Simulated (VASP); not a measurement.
# K2S (Fm-3m) in VASP: further runs, part 2 of 2

VASP 6.6.1. Earlier steps stand in the parts before.

## 5. Single point, HSE06

Contents of POSCAR:

```
K2S
1.0
    0.0000000000      3.7027568684      3.7027568684
    3.7027568684      0.0000000000      3.7027568684
    3.7027568684      3.7027568684      0.0000000000
S K
1 2
Direct
    0.0000000000      0.0000000000      0.0000000000
    0.2500000000      0.2500000000      0.2500000000
    0.7500000000      0.7500000000      0.7500000000
```

Contents of INCAR.step1:

```
SYSTEM = K2S
PREC = Accurate
ENCUT = 400
EDIFF = 1E-5
ISMEAR = 0
SIGMA = 0.01
LREAL = .FALSE.
LASPH = .TRUE.
NELM = 120
ALGO = Normal
ISIF = 2
LWAVE = .TRUE.
LCHARG = .FALSE.
NBANDS = 19
GGA = PE
GGA_COMPAT = .FALSE.
```

Contents of INCAR.step2:

```
SYSTEM = K2S
PREC = Accurate
ENCUT = 400
EDIFF = 1E-6
ISMEAR = 0
SIGMA = 0.01
LREAL = .FALSE.
LASPH = .TRUE.
NELM = 120
ALGO = Normal
ISIF = 2
LWAVE = .FALSE.
LCHARG = .FALSE.
GGA = PE
LHFCALC = .TRUE.
HFSCREEN = 0.2079
PRECFOCK = Normal
NBANDS = 19
ISTART = 1
GGA_COMPAT = .FALSE.
```

Contents of KPOINTS:

```
Automatic mesh
0
G
  4 4 4
  0 0 0
```

Potentials or basis: VASP PAW PBE potentials, release 64 (S, K_sv).

The run is started by

```
$ cat potpaw_PBE.64/S/POTCAR potpaw_PBE.64/K_sv/POTCAR > POTCAR
$ cp INCAR.step1 INCAR
$ mpirun -np 1 vasp_std > vasp.out
$ cp INCAR.step2 INCAR
$ mpirun -np 1 vasp_std > vasp.out
```

OUTCAR:

```text
SYSTEM = K2S
   PREC = Accurate
   ENCUT = 400
   EDIFF = 1E-6
   ISMEAR = 0
   LREAL = .FALSE.
   LASPH = .TRUE.
   NELM = 120
   ISIF = 2
   GGA = PE
   LHFCALC = .TRUE.
   HFSCREEN = 0.2079
   PRECFOCK = Normal
   ISTART = 1

 ion  position               nearest neighbor table
   1  0.000  0.000  0.000-   3 3.21   3 3.21   3 3.21   2 3.21   3 3.21   2 3.21   2 3.21   2 3.21

   2  0.250  0.250  0.250-   1 3.21   1 3.21   1 3.21   1 3.21   3 3.70   3 3.70   3 3.70   3 3.70
                             3 3.70   3 3.70
   3  0.750  0.750  0.750-   1 3.21   1 3.21   1 3.21   1 3.21   2 3.70   2 3.70   2 3.70   2 3.70
                             2 3.70   2 3.70

  LATTYP: Found a face centered cubic cell.
 ALAT       =     7.4055137368

  Lattice vectors:

 A1 = (   0.0000000000,   3.7027568684,   3.7027568684)
 A2 = (   3.7027568684,   0.0000000000,   3.7027568684)
 A3 = (   3.7027568684,   3.7027568684,   0.0000000000)

Analysis of symmetry for initial positions (statically):
=====================================================================
 Subroutine PRICEL returns:
 Original cell was already a primitive cell.

 Routine SETGRP: Setting up the symmetry group for a
 face centered cubic supercell.

 Subroutine GETGRP returns: Found 48 space group operations
 (whereof 48 operations were pure point group operations)
 out of a pool of 48 trial point group operations.

The static configuration has the point symmetry O_h .

Analysis of symmetry for dynamics (positions and initial velocities):
=====================================================================
 Subroutine PRICEL returns:
 Original cell was already a primitive cell.

 Routine SETGRP: Setting up the symmetry group for a
 face centered cubic supercell.

 Subroutine GETGRP returns: Found 48 space group operations
 (whereof 48 operations were pure point group operations)
 out of a pool of 48 trial point group operations.

The dynamic configuration has the point symmetry O_h .

 Subroutine INISYM returns: Found 48 space group operations
 (whereof 48 operations are pure point group operations),
 and found     1 'primitive' translations

----------------------------------------------------------------------------------------

                                     Primitive cell

  volume of cell :     101.5326

  direct lattice vectors                    reciprocal lattice vectors
     0.000000000  3.702756868  3.702756868    -0.135034521  0.135034521  0.135034521
     3.702756868  0.000000000  3.702756868     0.135034521 -0.135034521  0.135034521
     3.702756868  3.702756868  0.000000000     0.135034521  0.135034521 -0.135034521

  length of vectors
     5.236488981  5.236488981  5.236488981     0.233886651  0.233886651  0.233886651

  position of ions in fractional coordinates (direct lattice)
     0.000000000  0.000000000  0.000000000
     0.250000000  0.250000000  0.250000000
     0.750000000  0.750000000  0.750000000

  ion indices of the primitive-cell ions
   primitive index   ion index
                 1           1
[... 31 lines left out ...]
  0.000000  0.000000  0.000000      1.000000
  0.250000  0.000000  0.000000      8.000000
  0.500000  0.000000  0.000000      4.000000
  0.250000  0.250000  0.000000      6.000000
  0.500000  0.250000  0.000000     24.000000
 -0.250000  0.250000  0.000000     12.000000
  0.500000  0.500000  0.000000      3.000000
 -0.250000  0.500000  0.250000      6.000000
   k-points           NKPTS =      8   k-points in BZ     NKDIM =     64   number of bands    NBANDS=     19
   number of dos      NEDOS =    301   number of ions     NIONS =      3
   total plane-waves  NPLWV =  46656
   dimension x,y,z NGX =    36 NGY =   36 NGZ =   36
   dimension x,y,z NGXF=    72 NGYF=   72 NGZF=   72
   ions per type =               1   2
   NGX,Y,Z   is equivalent  to a cutoff of  11.43, 11.43, 11.43 a.u.
   NGXF,Y,Z  is equivalent  to a cutoff of  22.86, 22.86, 22.86 a.u.
 SYSTEM =  K2S
   PREC   = accura    normal or accurate (medium, high low for compatibility)
   ISTART =      1    job   : 0-new  1-cont  2-samecut
   ICHARG =      0    charge: 1-file 2-atom 10-const
   ISPIN  =      1    spin polarized calculation?
   LNONCOLLINEAR =      F non collinear calculations
   LSORBIT =      F    spin-orbit coupling
   LASPH  =      T    aspherical Exc in radial PAW
   ENCUT  =  400.0 eV  29.40 Ry    5.42 a.u.   8.54  8.54  8.54*2*pi/ulx,y,z
   NELM   =    120;   NELMIN=  2; NELMDL=  0     # of ELM steps
   EDIFF  = 0.1E-05   stopping-criterion for ELM
   LREAL  =      F    real-space projection
   EDIFFG = 0.1E-04   stopping-criterion for IOM
   NSW    =      0    number of steps for IOM
   IBRION =     -1    ionic relax: 0-MD 1-quasi-New 2-CG
   NFREE  =      0    steps in history (QN), initial steepest desc. (CG)
   ISIF   =      2    stress and relaxation
   ISYM   =      3    0-nonsym 1-usesym 2-fastsym
   POTIM  = 0.5000    time-step for ionic-motion
   TEBEG  =    0.0;   TEEND  =   0.0 temperature during run
   PSTRESS=    0.0 pullay stress
   NELECT =      24.0000    total number of electrons
   NUPDOWN=      -1.0000    fix difference up-down
   EMIN   =  10.00;   EMAX   =-10.00  energy-range for DOS
   EFERMI =   0.00;   METHOD = LEGACY
   ISMEAR =     0;   SIGMA  =   0.01  broadening in eV -4-tet -1-fermi 0-gaus
   EFERMI_NEDOS =   21; number of points for ismear=-14 and -15
   IALGO  =     38    algorithm
   IMIX   =      1    mixing-type and parameters
     AMIX     =   0.40;   BMIX     =  1.00
     AMIX_MAG =   1.60;   BMIX_MAG =  1.00
  volume/ion in A,a.u.               =      33.84       228.39
  Fermi-wavevector in a.u.,A,eV,Ry     =   1.012224  1.912826 13.940500  1.024598
  Thomas-Fermi vector in A             =   2.145321
   LORBIT       =      0    0 simple, 1 ext, 2 COOP (PROOUT), +10 PAW based schemes
   GGA     = PE    functional components
   LHFCALC =     T    Hartree Fock is set to
   PRECFOCK=normal    Normal, Fast or Accurate (Low or Medium for compatibility)
   ENCUT4O =  -1.0   cutoff for four orbital integrals eV
   NKREDX  =     1    reduce k-point grid by
   NKREDY  =     1    reduce k-point grid by
   NKREDZ  =     1    reduce k-point grid by
   AEXX    =    0.2500 exact exchange contribution
   HFSCREEN=    0.2079 screening length (either q_TF or 0.3 A-1)
   HFSCREENC=   0.2079 screening length for correlation (either q_TF or 0.3 A-1)
   ENCUTFOCK=  -1.0 apply spherical cutoff to Coloumb kernel
   IVDW    =     0    specifies the selected vdW correction
   LEPSILON=     F    determine dielectric tensor
   LRPA    =     F    only Hartree local field effects (RPA)
 non-spin polarized calculation
 Gauss-broadening in eV      SIGMA  =   0.01
  energy-cutoff  :      400.00
  volume of cell :      101.53
 maximum number of plane-waves:      1859
 NGX is ok and might be reduce to    36

 number of electron      23.9999996 magnetization

 Free energy of the ion-electron system (eV)
  ---------------------------------------------------
  ext. energy  EPLUGINS =         0.00000000
  ---------------------------------------------------
  free energy    TOTEN  =       -10.84554129 eV

  energy without entropy =      -10.84554129  energy(sigma->0) =      -10.84554129

 E-fermi :  -0.9808     XC(G=0):  -6.1549

 val. band max:       -1.0425963237   @ k =   0.5000   0.5000   0.0000
 cond. band min:       2.2626560184   @ k =   0.0000   0.0000   0.0000
 fundamental gap:      3.3052523421
 Fermi energy:        -0.9807617770

 k-point     1 :       0.0000    0.0000    0.0000
  band No.  band energies     occupation
      1     -32.6186      2.00000
      2     -32.5338      2.00000
      3     -14.8553      2.00000
      4     -14.8553      2.00000
      5     -14.8553      2.00000
      6     -14.6139      2.00000
[... 153 lines left out ...]
      6     -14.7524      2.00000
[... 11 lines left out ...]
     18       7.5860      0.00000
     19       8.1303      0.00000

------------------------ aborting loop because EDIFF is reached ----------------------------------------

  FORCE on cell =-STRESS in cart. coord.  units (eV):
  Direction    XX          YY          ZZ          XY          YZ          ZX
  --------------------------------------------------------------------------------------
  -------------------------------------------------------------------------------------
  Total        0.1278247      0.1278247      0.1278247     -0.0000000     -0.0000000     -0.0000000
  in kB        2.0170647      2.0170647      2.0170647     -0.0000000     -0.0000000     -0.0000000
  external PRESSURE =       2.0170647 kB  Pullay stress =       0.0000000 kB

 VOLUME and BASIS-vectors are now :
 -----------------------------------------------------------------------------
  energy-cutoff  :      400.00
  volume of cell :      101.53
      direct lattice vectors                 reciprocal lattice vectors
     0.000000000  3.702756868  3.702756868    -0.135034521  0.135034521  0.135034521
     3.702756868  0.000000000  3.702756868     0.135034521 -0.135034521  0.135034521
     3.702756868  3.702756868  0.000000000     0.135034521  0.135034521 -0.135034521

 POSITION                                       TOTAL-FORCE (eV/Angst)
 -----------------------------------------------------------------------------------
      0.00000      0.00000      0.00000        -0.000000     -0.000000     -0.000000
      1.85138      1.85138      1.85138         0.000000      0.000000      0.000000
      5.55414      5.55414      5.55414        -0.000000     -0.000000     -0.000000
 -----------------------------------------------------------------------------------
    total drift:                                0.000001      0.000002      0.000001

  FREE ENERGIE OF THE ION-ELECTRON SYSTEM (eV)
  ---------------------------------------------------
  free  energy   TOTEN  =       -10.8455412883 eV

  energy  without entropy=      -10.8455412883  energy(sigma->0) =      -10.84554129
```

Wall time 22 min (1 thread of Oxide Virtual Turin-like, shared host); peak memory 0.28 GiB.

Results:

- Free energy: -10.8455 eV
- Pressure: 0.2 GPa
- Band gap on the k mesh: 3.31 eV (least direct gap 3.49 eV)

Caveat: the structure was generated, so it needn't be the stable form of K2S; the PAW data sets were made with another functional, which shifts forces and pressure a little. A k mesh can miss the band edges.

## 6. Overview

```csv
level,share of exact exchange,screening parameter,gap on the mesh (eV),pressure (GPa)
HSE06,0.25,0.2079 1/Å,3.31,0.2
PBE-based screened hybrid with 40 % exact exchange,0.4,0.3 1/Å,3.55,0.1
PBE-based screened hybrid with 20 % exact exchange,0.2,0.5 1/Å,2.72,0.3
```

Alike in all rows: task single point; potentials or basis VASP PAW PBE potentials, release 64 (S, K_sv); no spin polarisation; cell as given; k mesh 4 × 4 × 4; cutoff (eV) 400; smearing gaussian 0.01 eV.

On the cell as given the gap runs from 2.72 eV (PBE-based screened hybrid with 20 % exact exchange) to 3.55 eV (PBE-based screened hybrid with 40 % exact exchange).

Caveats: the structure was generated, so it needn't be the stable form of K2S; the PAW data sets were made with another functional, which shifts forces and pressure a little.

Total energies depend on the potentials used, so only differences within one code and one set of settings carry meaning.
